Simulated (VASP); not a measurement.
Write the native input for VASP 6.6.1 that does the following.

- Task: single point
- Functional: r2SCAN
- Potentials or basis: VASP PAW PBE potentials, release 64 (Pt, S, Te)
- Cutoff: 520 eV
- k mesh: 12 × 12 × 1
- Occupations: gaussian, width 0.01 eV
- Spin: no spin polarisation
- Dipole correction: yes
- Further INCAR settings: ALGO = Normal; EDIFF = 1e-06; NBANDS = 18

TePtS, a slab with vacuum:

```
CELL_PARAMETERS angstrom
3.77339 0.03773 0.00000
-1.85402 3.24898 0.00000
0.00000 0.00000 30.10577
ATOMIC_POSITIONS crystal
Pt 0.00082 0.00001 0.30152
S 0.33632 0.66660 0.34150
Te 0.66286 0.33339 0.25381
```

This cell differs from its parent crystal: shear xy strain +2.0%.

The input as run:

POSCAR

```
TePtS
1.0
    3.7733890994      0.0377338910      0.0000000000
   -1.8540160415      3.2489838729      0.0000000000
    0.0000000000      0.0000000000     30.1057745008
Pt S Te
1 1 1
Direct
    0.0008246515      0.0000104889      0.3015233684
    0.3363182764      0.6665981027      0.3415021095
    0.6628570720      0.3333914084      0.2538124361
```

INCAR.step1

```
PREC     = Accurate       # precision mode
ENCUT    = 520            # plane-wave cutoff, eV
ISMEAR   = 0              # smearing method
SIGMA    = 0.01           # smearing width, eV
LREAL    = False          # projectors in reciprocal space
LASPH    = True           # aspherical terms in the spheres
NELM     = 80             # most SCF steps
LDIPOL   = True         
IDIPOL   = 3            
DIPOL    = 0.5 0.5 0.299
NBANDS   = 18             # bands
GGA      = PE             # functional
ALGO     = Normal         # electronic algorithm
EDIFF    = 1E-4           # SCF threshold, eV
LWAVE    = True           # write WAVECAR
LCHARG   = False          # write CHGCAR
```

INCAR.step2

```
PREC     = Accurate       # precision mode
ENCUT    = 520            # plane-wave cutoff, eV
EDIFF    = 1E-6           # SCF threshold, eV
ISMEAR   = 0              # smearing method
SIGMA    = 0.01           # smearing width, eV
LREAL    = False          # projectors in reciprocal space
LASPH    = True           # aspherical terms in the spheres
NELM     = 80             # most SCF steps
ALGO     = Normal         # electronic algorithm
ISIF     = 2              # what is computed and relaxed
LWAVE    = False          # write WAVECAR
LCHARG   = False          # write CHGCAR
LDIPOL   = True         
IDIPOL   = 3            
DIPOL    = 0.5 0.5 0.299
METAGGA  = R2SCAN         # meta-GGA
LMIXTAU  = True         
NBANDS   = 18             # bands
ISTART   = 1
```

KPOINTS

```
Automatic mesh
0
Gamma
  12 12 1
```

Potentials or basis: VASP PAW PBE potentials, release 64 (Pt, S, Te).

Launch:

```console
$ cat potpaw_PBE.64/Pt/POTCAR potpaw_PBE.64/S/POTCAR potpaw_PBE.64/Te/POTCAR > POTCAR
$ cp INCAR.step1 INCAR
$ mpirun -np 1 vasp_std > vasp.out
$ cp INCAR.step2 INCAR
$ mpirun -np 1 vasp_std > vasp.out
```

Results of the run:

| Property | Result |
| --- | --- |
| Largest force | 0.018 eV/Å |
| Band gap on the k mesh | 1.04 eV (least direct gap 1.55 eV) |

Caveat: the cell differs from its parent crystal (shear xy strain +2.0%); the PAW data sets were made with another functional, which shifts forces and pressure a little; spin-orbit coupling is left out, which moves the levels of the heavy elements.

Run time: 95 min on 1 thread of Intel Xeon 8259CL (shared host), peak memory 0.89 GiB.
